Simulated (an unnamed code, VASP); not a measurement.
**One calculation of Li6Ag, two programs**

```
CELL_PARAMETERS angstrom
7.92221 0.00000 0.00000
-3.96111 6.86084 0.00000
0.00000 0.00000 2.84969
ATOMIC_POSITIONS crystal
Li 0.00000 0.32497 0.50000
Li 0.67503 0.67503 0.50000
Li 0.32497 0.00000 0.50000
Li 0.00000 0.67503 0.50000
Li 0.32497 0.32497 0.50000
Li 0.67503 0.00000 0.50000
Ag 0.00000 0.00000 0.00000
```

Change from the starting cell: species swapped into the LiC6 type (P6/mmm, No. 191).

Alike in both runs: functional PBE; k mesh 6 × 6 × 4; occupations gaussian, width 0.1 eV; no spin polarisation.

The unnamed code relaxed the structure, and its values are those at the end. VASP's run is a single point on that final structure, the one shown.

```csv
,VASP,unnamed code
version,VASP 6.6.1,unnamed code
potentials or method,"VASP PAW PBE potentials, release 64 (Li_sv, Ag)","scalar-relativistic, plane waves, PAW"
plane-wave cutoff (eV),520,420
valence electrons in the cell,29,37
```

VASP gave:

- gap on the k mesh at the Fermi level (eV): none
- rms of the force components (eV/Å): 0.021

Problem. Which values does the unnamed code return?

Solution. gap on the k mesh at the Fermi level (eV): none; rms of the force components (eV/Å): 0.019.

A gap of «none» marks a metal or a gap that the smearing closes. VASP's potentials hold 29 valence electrons a cell and the unnamed code's 37, so a difference there can come from the potentials and not from the codes.

The k mesh is coarse, so the values compare programs but aren't converged. Noted on VASP's run: the cutoff is under 1.25 times that of the potentials, so the pressure is a little rough.

How long it took:

- unnamed code: 89 s of wall time on 1 thread of an Arm Neoverse V1, started by `dft run input.yaml --threads 1 --pin off --max-ram 2048MiB --backend cpu --events-out ev --progress --plain --runs-dir out`.

Each time is that of a single run on a shared host, so it is rough. The unnamed code's time covers its whole relaxation, of 25 steps. The unnamed code was a development build.
